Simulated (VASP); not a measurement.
# Ge (Cmcm) in VASP: further runs

Runs on Ge. Level: PBEsol. Tasks: single point.

Program: VASP 6.6.1. These are calculated values, not measurements. Logs are shortened: lines on timing, memory, paths and dates and some standing lists are left out, and cuts for length are marked.

### 1 The cell of the first run

Symmetry: Cmcm, No. 63, orthorhombic system. The conventional cell has a = 3.028 Å, b = 5.280 Å, c = 4.810 Å, α = 90.00°, β = 90.00°, γ = 90.00°. Ge (site symmetry m2m) has 12 Ge at 2.98 to 3.04 Å within 3.9 Å.

This isn't the form of Ge at room conditions, which is diamond.

### 2 Single point, PBEsol

INCAR reads:

```
ALGO = Normal
EDIFF = 1E-7
ENCUT = 520
GGA = PS
ISIF = 2
ISMEAR = 1
LASPH = T
LCHARG = T
LELF = T
LREAL = F
LVHAR = T
LWAVE = F
NBANDS = 21
NELM = 60
PREC = Accurate
SIGMA = 0.05
```

KPOINTS reads:

```
k-points
0
Gamma
  11 11 6
```

POSCAR reads:

```
Ge
1.0
    1.5140473828     -2.6400212384      0.0000000000
    1.5140473828      2.6400212384      0.0000000000
    0.0000000000      0.0000000000      4.8101948234
Ge
2
Direct
    0.6665500000      0.3334500000      0.2500000000
    0.3334500000      0.6665500000      0.7500000000
```

Potentials or basis: VASP PAW PBE potentials, release 64 (Ge_d).

The run is started by

```sh
$ cat potpaw_PBE.64/Ge_d/POTCAR > POTCAR
$ mpirun -np 1 vasp_std > vasp.out
```

OUTCAR:

```text
EDIFF = 1E-7
   ENCUT = 520
   GGA = PS
   ISIF = 2
   ISMEAR = 1
   LASPH = T
   LREAL = F
   NELM = 60
   PREC = Accurate

 ion  position               nearest neighbor table
   1  0.667  0.333  0.250-
   2  0.333  0.667  0.750-

  LATTYP: Found a base centered orthorhombic cell.
 ALAT       =     3.0280947656
 B/A-ratio  =     1.7436846881
 C/A-ratio  =     1.5885218911

  Lattice vectors:

 A1 = (   1.5140473828,  -2.6400212384,   0.0000000000)
 A2 = (   1.5140473828,   2.6400212384,   0.0000000000)
 A3 = (   0.0000000000,   0.0000000000,   4.8101948234)

Analysis of symmetry for initial positions (statically):
=====================================================================
 Subroutine PRICEL returns:
 Original cell was already a primitive cell.

 Routine SETGRP: Setting up the symmetry group for a
 base centered orthorhombic supercell.

 Subroutine GETGRP returns: Found  8 space group operations
 (whereof  4 operations were pure point group operations)
 out of a pool of  8 trial point group operations.

The static configuration has the point symmetry C_2h.
 The point group associated with its full space group is D_2h.

Analysis of symmetry for dynamics (positions and initial velocities):
=====================================================================
 Subroutine PRICEL returns:
 Original cell was already a primitive cell.

 Routine SETGRP: Setting up the symmetry group for a
 base centered orthorhombic supercell.

 Subroutine GETGRP returns: Found  8 space group operations
 (whereof  4 operations were pure point group operations)
 out of a pool of  8 trial point group operations.

The dynamic configuration has the point symmetry C_2h.
 The point group associated with its full space group is D_2h.

 Subroutine INISYM returns: Found  8 space group operations
 (whereof  4 operations are pure point group operations),
 and found     1 'primitive' translations

----------------------------------------------------------------------------------------

                                     Primitive cell

  volume of cell :      38.4538

  direct lattice vectors                    reciprocal lattice vectors
     1.514047383 -2.640021238  0.000000000     0.330240655 -0.189392416  0.000000000
     1.514047383  2.640021238  0.000000000     0.330240655  0.189392416  0.000000000
     0.000000000  0.000000000  4.810194823     0.000000000  0.000000000  0.207891787

  length of vectors
     3.043361894  3.043361894  4.810194823     0.380694599  0.380694599  0.207891787

  position of ions in fractional coordinates (direct lattice)
     0.666550000  0.333450000  0.250000000
[... 77 lines left out ...]
   NELM   =     60;   NELMIN=  2; NELMDL= -5     # of ELM steps
   EDIFF  = 0.1E-06   stopping-criterion for ELM
   LREAL  =      F    real-space projection
   EDIFFG = 0.1E-05   stopping-criterion for IOM
   NSW    =      0    number of steps for IOM
   IBRION =     -1    ionic relax: 0-MD 1-quasi-New 2-CG
   NFREE  =      0    steps in history (QN), initial steepest desc. (CG)
   ISIF   =      2    stress and relaxation
   ISYM   =      2    0-nonsym 1-usesym 2-fastsym
   POTIM  = 0.5000    time-step for ionic-motion
   TEBEG  =    0.0;   TEEND  =   0.0 temperature during run
   PSTRESS=    0.0 pullay stress
   NELECT =      28.0000    total number of electrons
   NUPDOWN=      -1.0000    fix difference up-down
   EMIN   =  10.00;   EMAX   =-10.00  energy-range for DOS
   EFERMI =   0.00;   METHOD = LEGACY
   ISMEAR =     1;   SIGMA  =   0.05  broadening in eV -4-tet -1-fermi 0-gaus
   EFERMI_NEDOS =   21; number of points for ismear=-14 and -15
   IALGO  =     38    algorithm
   IMIX   =      4    mixing-type and parameters
     AMIX     =   0.40;   BMIX     =  1.00
     AMIX_MAG =   1.60;   BMIX_MAG =  1.00
  volume/ion in A,a.u.               =      19.23       129.75
  Fermi-wavevector in a.u.,A,eV,Ry     =   1.472813  2.783213 29.513467  2.169179
  Thomas-Fermi vector in A             =   2.587782
   LORBIT       =      0    0 simple, 1 ext, 2 COOP (PROOUT), +10 PAW based schemes
   GGA     = PS    functional components
   LHFCALC =     F    Hartree Fock is set to
   AEXX    =    0.0000 exact exchange contribution
   IVDW    =     0    specifies the selected vdW correction
   LEPSILON=     F    determine dielectric tensor
   LRPA    =     F    only Hartree local field effects (RPA)
 non-spin polarized calculation
 Methfessel and Paxton  Order N= 1 SIGMA  =   0.05
  energy-cutoff  :      520.00
  volume of cell :       38.45
 maximum number of plane-waves:      1085
   NGX = 11   NGY = 11   NGZ = 17

 number of electron      28.0000002 magnetization

 Free energy of the ion-electron system (eV)
  ---------------------------------------------------
  ext. energy  EPLUGINS =         0.00000000
  ---------------------------------------------------
  free energy    TOTEN  =        -9.30057199 eV

  energy without entropy =       -9.30008129  energy(sigma->0) =       -9.30040842

 E-fermi :   6.4325     XC(G=0): -11.3434

 val. band max:        6.4305552680   @ k =  -0.4545   0.2727   0.3333
 cond. band min:       6.4468016270   @ k =  -0.4545   0.3636   0.0000
 fundamental gap:      0.0162463591
 Fermi energy:         6.4325257613

 k-point     1 :       0.0000    0.0000    0.0000
  band No.  band energies     occupation
      1     -18.1940      2.00000
      2     -18.1912      2.00000
      3     -18.1907      2.00000
      4     -18.1862      2.00000
      5     -18.1834      2.00000
      6     -18.1823      2.00000
[... 565 lines left out ...]
     20      19.1794      0.00000
     21      20.2470      0.00000

 [... further k-points ...]

------------------------ aborting loop because EDIFF is reached ----------------------------------------

  FORCE on cell =-STRESS in cart. coord.  units (eV):
  Direction    XX          YY          ZZ          XY          YZ          ZX
  --------------------------------------------------------------------------------------
  -------------------------------------------------------------------------------------
  Total       -1.4013248     -1.0630074      0.2280766      0.0000000     -0.0000000      0.0000000
  in kB      -58.3861521    -44.2901662      9.5028038      0.0000000     -0.0000000      0.0000000
  external PRESSURE =     -31.0578382 kB  Pullay stress =       0.0000000 kB

 VOLUME and BASIS-vectors are now :
 -----------------------------------------------------------------------------
  energy-cutoff  :      520.00
  volume of cell :       38.45
      direct lattice vectors                 reciprocal lattice vectors
     1.514047383 -2.640021238  0.000000000     0.330240655 -0.189392416  0.000000000
     1.514047383  2.640021238  0.000000000     0.330240655  0.189392416  0.000000000
     0.000000000  0.000000000  4.810194823     0.000000000  0.000000000  0.207891787

 POSITION                                       TOTAL-FORCE (eV/Angst)
 -----------------------------------------------------------------------------------
      1.51405     -0.87939      1.20255         0.000000      0.015711      0.000000
      1.51405      0.87939      3.60765         0.000000     -0.015711      0.000000
 -----------------------------------------------------------------------------------
    total drift:                                0.000000     -0.000000     -0.000000

  FREE ENERGIE OF THE ION-ELECTRON SYSTEM (eV)
  ---------------------------------------------------
  free  energy   TOTEN  =        -9.3005719887 eV

  energy  without entropy=       -9.3000812917  energy(sigma->0) =       -9.30040842
```

Run time: 28 s. Hardware: 1 thread of Intel Xeon 6975P-C (Granite Rapids), shared host; peak memory 0.22 GiB.

What came out:

* Free energy: -9.3006 eV
* Pressure: -3.1 GPa
* Largest force: 0.016 eV/Å
* Band gap on the k mesh: zero (bands 14 and 15 overlap by 8.85 eV)

Forces in eV/Å, atoms in the order of the input:
```
Ge   0.000  0.016  0.000
Ge   0.000 -0.016  0.000
```

Caveat: the stress differs along the axes, from -6 to 1 GPa; the PAW data sets were made with another functional, which shifts forces and pressure a little.

### 3 Single point, PBEsol

This run uses another cell than the first one, of 19.71 Å³/atom.

INCAR reads:

```
PREC = Accurate
ENCUT = 520
EDIFF = 1E-6
ISMEAR = 1
SIGMA = 0.05
LREAL = False
LASPH = True
NELM = 80
ALGO = Normal
ISIF = 2
LWAVE = False
LCHARG = False
GGA = PS
NBANDS = 21
```

KPOINTS reads:

```
Automatic mesh
0
Gamma
  11 11 6
```

POSCAR reads:

```
Ge
1.0
    1.5267178245     -2.6621144934      0.0000000000
    1.5267178245      2.6621144934      0.0000000000
    0.0000000000      0.0000000000      4.8504493713
Ge
2
Direct
    0.6665500000      0.3334500000      0.2500000000
    0.3334500000      0.6665500000      0.7500000000
```

Potentials or basis: VASP PAW PBE potentials, release 64 (Ge_d).

The run is started by

```sh
$ cat potpaw_PBE.64/Ge_d/POTCAR > POTCAR
$ mpirun -np 1 vasp_std > vasp.out
```

OUTCAR:

```text
PREC = Accurate
   ENCUT = 520
   EDIFF = 1E-6
   ISMEAR = 1
   LREAL = False
   LASPH = True
   NELM = 80
   ISIF = 2
   GGA = PS

 ion  position               nearest neighbor table
   1  0.667  0.333  0.250-
   2  0.333  0.667  0.750-

  LATTYP: Found a base centered orthorhombic cell.
 ALAT       =     3.0534356490
 B/A-ratio  =     1.7436846879
 C/A-ratio  =     1.5885218910

  Lattice vectors:

 A1 = (   1.5267178245,  -2.6621144934,   0.0000000000)
 A2 = (   1.5267178245,   2.6621144934,   0.0000000000)
 A3 = (   0.0000000000,   0.0000000000,   4.8504493713)

Analysis of symmetry for initial positions (statically):
=====================================================================
 Subroutine PRICEL returns:
 Original cell was already a primitive cell.

 Routine SETGRP: Setting up the symmetry group for a
 base centered orthorhombic supercell.

 Subroutine GETGRP returns: Found  8 space group operations
 (whereof  4 operations were pure point group operations)
 out of a pool of  8 trial point group operations.

The static configuration has the point symmetry C_2h.
 The point group associated with its full space group is D_2h.

Analysis of symmetry for dynamics (positions and initial velocities):
=====================================================================
 Subroutine PRICEL returns:
 Original cell was already a primitive cell.

 Routine SETGRP: Setting up the symmetry group for a
 base centered orthorhombic supercell.

 Subroutine GETGRP returns: Found  8 space group operations
 (whereof  4 operations were pure point group operations)
 out of a pool of  8 trial point group operations.

The dynamic configuration has the point symmetry C_2h.
 The point group associated with its full space group is D_2h.

 Subroutine INISYM returns: Found  8 space group operations
 (whereof  4 operations are pure point group operations),
 and found     1 'primitive' translations

----------------------------------------------------------------------------------------
[... 110 lines left out ...]
   IALGO  =     38    algorithm
   IMIX   =      4    mixing-type and parameters
     AMIX     =   0.40;   BMIX     =  1.00
     AMIX_MAG =   1.60;   BMIX_MAG =  1.00
  volume/ion in A,a.u.               =      19.71       133.03
  Fermi-wavevector in a.u.,A,eV,Ry     =   1.460590  2.760115 29.025627  2.133323
  Thomas-Fermi vector in A             =   2.577022
   LORBIT       =      0    0 simple, 1 ext, 2 COOP (PROOUT), +10 PAW based schemes
   GGA     = PS    functional components
   LHFCALC =     F    Hartree Fock is set to
   AEXX    =    0.0000 exact exchange contribution
   IVDW    =     0    specifies the selected vdW correction
   LEPSILON=     F    determine dielectric tensor
   LRPA    =     F    only Hartree local field effects (RPA)
 non-spin polarized calculation
 Methfessel and Paxton  Order N= 1 SIGMA  =   0.05
  energy-cutoff  :      520.00
  volume of cell :       39.43
 maximum number of plane-waves:      1087
   NGX = 11   NGY = 11   NGZ = 19

 number of electron      27.9999984 magnetization

 Free energy of the ion-electron system (eV)
  ---------------------------------------------------
  ext. energy  EPLUGINS =         0.00000000
  ---------------------------------------------------
  free energy    TOTEN  =        -9.27835860 eV

  energy without entropy =       -9.27792623  energy(sigma->0) =       -9.27821448

 E-fermi :   6.1654     XC(G=0): -11.2187

 val. band max:        6.1614962875   @ k =  -0.4545   0.0909   0.0000
 cond. band min:       6.1687031358   @ k =  -0.3636   0.1818   0.0000
 fundamental gap:      0.0072068482
 Fermi energy:         6.1654494285

 k-point     1 :       0.0000    0.0000    0.0000
  band No.  band energies     occupation
      1     -18.4452      2.00000
      2     -18.4422      2.00000
      3     -18.4413      2.00000
      4     -18.4381      2.00000
      5     -18.4355      2.00000
      6     -18.4339      2.00000
[... 565 lines left out ...]
     20      18.7581      0.00000
     21      19.7931      0.00000

 [... further k-points ...]

------------------------ aborting loop because EDIFF is reached ----------------------------------------

  FORCE on cell =-STRESS in cart. coord.  units (eV):
  Direction    XX          YY          ZZ          XY          YZ          ZX
  --------------------------------------------------------------------------------------
  -------------------------------------------------------------------------------------
  Total       -1.7678159     -1.4091543      0.0028875      0.0000000      0.0000000      0.0000000
  in kB      -71.8373239    -57.2626783      0.1173389      0.0000000      0.0000000      0.0000000
  external PRESSURE =     -42.9942211 kB  Pullay stress =       0.0000000 kB

 VOLUME and BASIS-vectors are now :
 -----------------------------------------------------------------------------
  energy-cutoff  :      520.00
  volume of cell :       39.43
      direct lattice vectors                 reciprocal lattice vectors
     1.526717824 -2.662114493  0.000000000     0.327499943 -0.187820622  0.000000000
     1.526717824  2.662114493  0.000000000     0.327499943  0.187820622  0.000000000
     0.000000000  0.000000000  4.850449371     0.000000000  0.000000000  0.206166465

 POSITION                                       TOTAL-FORCE (eV/Angst)
 -----------------------------------------------------------------------------------
      1.52672     -0.88675      1.21261         0.000000      0.015088      0.000000
      1.52672      0.88675      3.63784         0.000000     -0.015088     -0.000000
 -----------------------------------------------------------------------------------
    total drift:                                0.000000     -0.000000     -0.000000

  FREE ENERGIE OF THE ION-ELECTRON SYSTEM (eV)
  ---------------------------------------------------
  free  energy   TOTEN  =        -9.2783586023 eV

  energy  without entropy=       -9.2779262348  energy(sigma->0) =       -9.27821448
```

OSZICAR:

```text
N       E                     dE             d eps       ncg     rms          rms(c)
DAV:   1     0.180465853047E+03    0.18047E+03   -0.14403E+04  6910   0.375E+03
DAV:   2     0.155460287473E+02   -0.16492E+03   -0.15970E+03  6068   0.600E+02
DAV:   3    -0.859376440493E+01   -0.24140E+02   -0.23897E+02  6816   0.134E+02
DAV:   4    -0.930593313083E+01   -0.71217E+00   -0.71129E+00  6901   0.262E+01
DAV:   5    -0.931689051929E+01   -0.10957E-01   -0.10957E-01  6818   0.368E+00    0.150E+00
DAV:   6    -0.928859517304E+01    0.28295E-01   -0.32541E-02  8352   0.289E+00    0.786E-01
DAV:   7    -0.927884105052E+01    0.97541E-02   -0.15640E-02  8305   0.166E+00    0.102E-01
DAV:   8    -0.927834843694E+01    0.49261E-03   -0.13766E-03  7033   0.655E-01    0.277E-02
DAV:   9    -0.927835550541E+01   -0.70685E-05   -0.26911E-05  6738   0.604E-02    0.127E-02
DAV:  10    -0.927835876981E+01   -0.32644E-05   -0.20458E-06  5931   0.135E-02    0.584E-04
DAV:  11    -0.927835860227E+01    0.16754E-06   -0.29094E-07  3984   0.913E-03
   1 F= -.92783586E+01 E0= -.92782145E+01  d E =-.432368E-03
```

It took 29 s on 1 thread of Intel Xeon 6975P-C (Granite Rapids), shared host; peak memory 0.21 GiB.

Results:

```yaml
Free_energy: -9.2784 eV
Pressure: -4.3 GPa
Largest_force: 0.015 eV/Å
Band_gap_on_the_k_mesh: zero (bands 14 and 15 overlap by 8.60 eV)
```

Forces in eV/Å, atoms in the order of the input:
```
Ge   0.000  0.015  0.000
Ge   0.000 -0.015  0.000
```

Caveat: the stress differs along the axes, from -7 to 0 GPa; the PAW data sets were made with another functional, which shifts forces and pressure a little.
